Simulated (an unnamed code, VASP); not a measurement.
Au in VASP and in the unnamed code

```
CELL_PARAMETERS angstrom
0.00000 2.02362 2.02362
2.02362 0.00000 2.02362
2.02362 2.02362 0.00000
ATOMIC_POSITIONS crystal
Au 0.00000 0.00000 0.00000
```

Alike in both runs: functional LDA; k mesh 34 × 34 × 34; occupations gaussian, width 0.1 eV; no spin polarisation.

The unnamed code relaxed the structure, and its values are those at the end. VASP's run is a single point on that final structure, the one shown.

```csv
,VASP,unnamed code
version,VASP 6.6.1,unnamed code
potentials or method,"VASP PAW LDA potentials, release 64 (Au)","scalar-relativistic, plane waves, PAW"
plane-wave cutoff (eV),520,420
valence electrons in the cell,11,19
```

VASP gave:

```
gap on the k mesh at the Fermi level (eV) : none
pressure (GPa)                            : 0.5
```

**Question.** Estimate the unnamed code's values.

**Answer.** gap on the k mesh at the Fermi level (eV): none; pressure (GPa): 0.0.

LDA's correlation is that of Perdew and Zunger in VASP and of Perdew and Wang (1992) in the unnamed code. A gap of «none» marks a metal or a gap that the smearing closes. VASP's potentials hold 11 valence electrons a cell and the unnamed code's 19, so a difference there can come from the potentials and not from the codes.

Spin-orbit coupling is off throughout.

How long it took:

- unnamed code: 7.6 s of wall time on 8 threads of an Intel Xeon Platinum 8488C (Sapphire Rapids), started by `dft run input.yaml --threads 8 --pin off --max-ram 24576MiB --backend cpu --events-out ev --progress --plain --runs-dir out`.

Each time is that of a single run on a host shared with other jobs, which can slow it. The unnamed code's time covers its whole relaxation, of 5 steps. The unnamed code was a development build.
